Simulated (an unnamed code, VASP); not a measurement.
# HfNb2Si2O2: VASP beside the unnamed code

```
Hf Nb Si O
1.0
    -2.04829    2.04829    5.98864
     2.04829   -2.04829    5.98864
     2.04829    2.04829   -5.98864
Hf Nb Si O
1 2 2 2
Cartesian
  0.0000 0.0000 0.0000
  0.0000 2.0483 2.9943
  2.0483 0.0000 2.9943
  0.0000 0.0000 7.1245
  0.0000 0.0000 4.8528
  0.0000 0.0000 9.8256
  0.0000 0.0000 2.1516
```

Alike in both runs: task relaxation of cell and atoms; functional PBE; k mesh 6 × 6 × 6; occupations gaussian, width 0.1 eV; no spin polarisation.

```csv
,VASP,unnamed code
version,VASP 6.6.1,unnamed code
potentials or method,"VASP PAW PBE potentials, release 64 (Hf_pv, Nb_sv, Si, O)","scalar-relativistic, plane waves, PAW"
plane-wave cutoff (eV),600,420
valence electrons in the cell,56,72
```

VASP gave:

* gap on the k mesh at the Fermi level, each at its own relaxed structure (eV): none
* relaxed volume (Å³/atom): 14.34
* relaxed length of the cell vector where the two differ most in proportion (Å): 6.641

Q: Which values does the unnamed code return?

A: gap on the k mesh at the Fermi level, each at its own relaxed structure (eV): none; relaxed volume (Å³/atom): 14.38; relaxed length of the cell vector where the two differ most in proportion (Å): 6.657.

A gap of «none» marks a metal or a gap that the smearing closes. VASP's potentials hold 56 valence electrons a cell and the unnamed code's 72, so a difference there can come from the potentials and not from the codes.

The k mesh is coarse, so the values compare programs but aren't converged. Neither program's run includes spin-orbit coupling.

Run times:

- unnamed code: 103 s of wall time on 1 thread of an Intel Xeon at 2.5 GHz (Skylake/Cascade Lake), started by `dft run input.yaml --threads 1 --pin off --max-ram 2560MiB --backend cpu --events-out ev --progress --plain --runs-dir out`.

Each time is that of a single run on a shared host, so it is rough. The unnamed code's time covers its whole relaxation, of 6 steps. The unnamed code was a development build. These times show the scale of the cost.
